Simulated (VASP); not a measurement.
# Ir3C in VASP: a series of runs, part 3 of 3

VASP 6.6.1. Earlier steps stand in the parts before.

## Step 4: Single point, LDA, collinear spin

Contents of INCAR:

```
ALGO = Normal
DIPOL = 0.5 0.5 0.326
EDIFF = 1E-7
ENCUT = 520
GGA = CA
IDIPOL = 3
ISIF = 2
ISMEAR = 0
ISPIN = 2
LASPH = T
LCHARG = F
LDIPOL = T
LMAXMIX = 4
LORBIT = 11
LREAL = F
LWAVE = F
MAGMOM = 0 0 0 2
NBANDS = 28
NELM = 150
PREC = Accurate
SIGMA = 0.1
```

Contents of KPOINTS:

```
k-points
0
Gamma
  12 12 1
```

Contents of POSCAR:

```
Ir3C
1.0
    2.6946510889      0.0000000000      0.0000000000
   -1.3473255444      2.3336362973      0.0000000000
    0.0000000000      0.0000000000     21.2769546740
Ir C
3 1
Direct
    0.6666666667      0.3333333333      0.1879968286
    0.3333333333      0.6666666667      0.2885049938
    0.0000000000      0.0000000000      0.3890103072
    0.3333333333     -0.3333333333      0.4392994588
```

Potentials or basis: VASP PAW LDA potentials, release 64 (Ir, C).

Launch:

```
$ cat potpaw_LDA.64/Ir/POTCAR potpaw_LDA.64/C/POTCAR > POTCAR
$ mpirun -np 1 vasp_std > vasp.out
```

OUTCAR:

```text
EDIFF = 1E-7
   ENCUT = 520
   GGA = CA
   ISIF = 2
   ISMEAR = 0
   ISPIN = 2
   LASPH = T
   LORBIT = 11
   LREAL = F
   NELM = 150
   PREC = Accurate

 ion  position               nearest neighbor table
   1  0.667  0.333  0.188-   2 2.64   2 2.64   2 2.64
   2  0.333  0.667  0.289-   3 2.64   3 2.64   3 2.64   1 2.64   1 2.64   1 2.64
   3  0.000  0.000  0.389-   4 1.89   4 1.89   4 1.89   2 2.64   2 2.64   2 2.64
   4  0.333  0.667  0.439-   3 1.89   3 1.89   3 1.89

  LATTYP: Found a hexagonal cell.
 ALAT       =     2.6946510889
 C/A-ratio  =     7.8959961687

  Lattice vectors:

 A1 = (   2.6946510889,   0.0000000000,   0.0000000000)
 A2 = (  -1.3473255444,   2.3336362973,   0.0000000000)
 A3 = (   0.0000000000,   0.0000000000,  21.2769546740)

Analysis of symmetry for initial positions (statically):
=====================================================================
 Subroutine PRICEL returns:
 Original cell was already a primitive cell.

 Routine SETGRP: Setting up the symmetry group for a
 hexagonal supercell.

 Subroutine GETGRP returns: Found  6 space group operations
 (whereof  6 operations were pure point group operations)
 out of a pool of 24 trial point group operations.

The static configuration has the point symmetry C_3v.

Analysis of symmetry for dynamics (positions and initial velocities):
=====================================================================
 Subroutine PRICEL returns:
 Original cell was already a primitive cell.

 Routine SETGRP: Setting up the symmetry group for a
 hexagonal supercell.

 Subroutine GETGRP returns: Found  6 space group operations
 (whereof  6 operations were pure point group operations)
 out of a pool of 24 trial point group operations.

The dynamic configuration has the point symmetry C_3v.

Analysis of structural, dynamic, and magnetic symmetry:
=====================================================================
 Subroutine PRICEL returns:
 Original cell was already a primitive cell.

 Routine SETGRP: Setting up the symmetry group for a
 hexagonal supercell.

 Subroutine GETGRP returns: Found  6 space group operations
 (whereof  6 operations were pure point group operations)
 out of a pool of 24 trial point group operations.

The overall configuration has the point symmetry C_3v.

 Subroutine INISYM returns: Found  6 space group operations
 (whereof  6 operations are pure point group operations),
 and found     1 'primitive' translations

----------------------------------------------------------------------------------------

                                     Primitive cell

  volume of cell :     133.7966

  direct lattice vectors                    reciprocal lattice vectors
     2.694651089  0.000000000  0.000000000     0.371105559  0.214257895  0.000000000
    -1.347325544  2.333636297  0.000000000     0.000000000  0.428515789  0.000000000
     0.000000000  0.000000000 21.276954674     0.000000000  0.000000000  0.046999207

  length of vectors
     2.694651089  2.694651089 21.276954674     0.428515789  0.428515789  0.046999207

  position of ions in fractional coordinates (direct lattice)
     0.666666667  0.333333333  0.187996829
[... 81 lines left out ...]
   NFREE  =      0    steps in history (QN), initial steepest desc. (CG)
   ISIF   =      2    stress and relaxation
   ISYM   =      2    0-nonsym 1-usesym 2-fastsym
   POTIM  = 0.5000    time-step for ionic-motion
   TEBEG  =    0.0;   TEEND  =   0.0 temperature during run
   PSTRESS=    0.0 pullay stress
   NELECT =      31.0000    total number of electrons
   NUPDOWN=      -1.0000    fix difference up-down
   EMIN   =  10.00;   EMAX   =-10.00  energy-range for DOS
   EFERMI =   0.00;   METHOD = LEGACY
   ISMEAR =     0;   SIGMA  =   0.10  broadening in eV -4-tet -1-fermi 0-gaus
   EFERMI_NEDOS =   21; number of points for ismear=-14 and -15
   IALGO  =     38    algorithm
   IMIX   =      4    mixing-type and parameters
     AMIX     =   0.40;   BMIX     =  1.00
     AMIX_MAG =   1.60;   BMIX_MAG =  1.00
  volume/ion in A,a.u.               =      33.45       225.73
  Fermi-wavevector in a.u.,A,eV,Ry     =   1.005496  1.900112 13.755791  1.011022
  Thomas-Fermi vector in A             =   2.138179
   LORBIT       =     11    0 simple, 1 ext, 2 COOP (PROOUT), +10 PAW based schemes
   GGA     = CA    functional components
   LHFCALC =     F    Hartree Fock is set to
   AEXX    =    0.0000 exact exchange contribution
   IVDW    =     0    specifies the selected vdW correction
   LEPSILON=     F    determine dielectric tensor
   LRPA    =     F    only Hartree local field effects (RPA)
 spin polarized calculation
 Gauss-broadening in eV      SIGMA  =   0.10
  energy-cutoff  :      520.00
  volume of cell :      133.80
 maximum number of plane-waves:      3675
 NGX is ok and might be reduce to    20

 dipolmoment           0.000000      0.000000      0.001180 electrons x Angstroem

 number of electron      30.9999999 magnetization       0.0000761

 dipolmoment           0.000000      0.000000     -0.009976 electrons x Angstroem

 Free energy of the ion-electron system (eV)
  ---------------------------------------------------
  ext. energy  EPLUGINS =         0.00000000
  ---------------------------------------------------
  free energy    TOTEN  =       -36.04224198 eV

  energy without entropy =      -36.01914695  energy(sigma->0) =      -36.03069446

 E-fermi :  -0.0212     XC(G=0):  -5.7513

 val. band max:       -0.0384198949   @ k =   0.3333   0.3333   0.0000
 cond. band min:       0.0310203581   @ k =   0.3333   0.0833   0.0000
 fundamental gap:      0.0694402529
 Fermi energy:        -0.0212396399

 spin component 1

 k-point     1 :       0.0000    0.0000    0.0000
  band No.  band energies     occupation
      1     -15.2774      1.00000
      2     -10.2535      1.00000
      3      -8.4676      1.00000
      4      -8.0545      1.00000
      5      -6.9255      1.00000
      6      -6.9255      1.00000
[... 559 lines left out ...]
     26      11.1250      0.00000
     27      12.4949      0.00000
 Fermi energy:        -0.0212396399

 spin component 2

 k-point     1 :       0.0000    0.0000    0.0000
  band No.  band energies     occupation
      1     -15.2774      1.00000
      2     -10.2535      1.00000
      3      -8.4676      1.00000
      4      -8.0545      1.00000
      5      -6.9255      1.00000
      6      -6.9255      1.00000
[... 559 lines left out ...]
     26      11.1251      0.00000
     27      12.4950      0.00000
 [bands above 27 left out]

------------------------ aborting loop because EDIFF is reached ----------------------------------------

 vacuum level on the upper side and lower side of the slab       (xc-potential included)        -0.149         0.131

  FORCE on cell =-STRESS in cart. coord.  units (eV):
  Direction    XX          YY          ZZ          XY          YZ          ZX
  --------------------------------------------------------------------------------------
  -------------------------------------------------------------------------------------
  Total       10.1927716     10.1927716      8.8029704      0.0000000      0.0000000      0.0000000
  in kB      122.0555965    122.0555965    105.4131141      0.0000000      0.0000000      0.0000000
  external PRESSURE =     116.5081023 kB  Pullay stress =       0.0000000 kB

 VOLUME and BASIS-vectors are now :
 -----------------------------------------------------------------------------
  energy-cutoff  :      520.00
  volume of cell :      133.80
      direct lattice vectors                 reciprocal lattice vectors
     2.694651089  0.000000000  0.000000000     0.371105559  0.214257895  0.000000000
    -1.347325544  2.333636297  0.000000000     0.000000000  0.428515789  0.000000000
     0.000000000  0.000000000 21.276954674     0.000000000  0.000000000  0.046999207

 POSITION                                       TOTAL-FORCE (eV/Angst)
 -----------------------------------------------------------------------------------
      1.34733      0.77788      4.00000         0.000000      0.000000     -0.354755
     -0.00000      1.55576      6.13851         0.000000     -0.000000     -2.057652
      0.00000      0.00000      8.27695         0.000000     -0.000000     -0.315217
     -0.00000      1.55576      9.34695        -0.000000     -0.000000      2.727623
 -----------------------------------------------------------------------------------
    total drift:                                0.000000      0.000000     -0.000309

  FREE ENERGIE OF THE ION-ELECTRON SYSTEM (eV)
  ---------------------------------------------------
  free  energy   TOTEN  =       -36.0422419768 eV

  energy  without entropy=      -36.0191469479  energy(sigma->0) =      -36.03069446

 vacuum level on the upper side and lower side of the slab         5.729         6.016

 total charge

# of ion       s       p       d       tot
------------------------------------------
    1        0.684   0.624   6.959   8.267
    2        0.699   0.794   7.134   8.628
    3        0.823   1.119   7.481   9.422
    4        0.951   1.463   0.000   2.414
--------------------------------------------------
tot          3.158   4.000  21.573  28.731

 magnetization (x)

# of ion       s       p       d       tot
------------------------------------------
    1        0.000   0.000   0.000   0.000
    2        0.000   0.000   0.000   0.000
    3        0.000   0.000   0.000   0.000
    4        0.000   0.000   0.000   0.000
--------------------------------------------------
tot          0.000   0.000   0.000   0.000
```

Wall time 8 min (1 thread of Intel Xeon 6975P-C (Granite Rapids), shared host); peak memory 0.27 GiB.

Results:

| Item | Value |
| --- | --- |
| Free energy | -36.0422 eV |
| Largest force | 2.728 eV/Å |
| Net moment | 0.00 μB per cell |
| Valence electrons inside the program's atomic spheres | Ir 8.27, 8.63, 9.42; C 2.41 |

Forces in eV/Å, atoms in the order of the input:
```
Ir   0.000  0.000 -0.355
Ir   0.000  0.000 -2.058
Ir   0.000  0.000 -0.315
C    0.000  0.000  2.728
```

Caveat: spin-orbit coupling is left out, which moves the levels of the heavy elements.

## Step 5: The runs side by side

```csv
cell,gap on the mesh (eV),moment (μB),largest force (eV/Å)
"as given, atomic positions A",none,0.00,2.39
"as given, atomic positions B",none,0.13,0.71
"as given, atomic positions C",none,0.00,2.73
```

Alike in all rows: task single point; level LDA; potentials or basis VASP PAW LDA potentials, release 64 (Ir, C); spin collinear; k mesh 12 × 12 × 1; cutoff (eV) 520; smearing gaussian 0.1 eV.

Caveats: spin-orbit coupling is left out, which moves the levels of the heavy elements.

Absolute energies hang on the potentials; compare differences alone.

The gap in the log of VASP goes by the Fermi energy; the results here count the filled bands.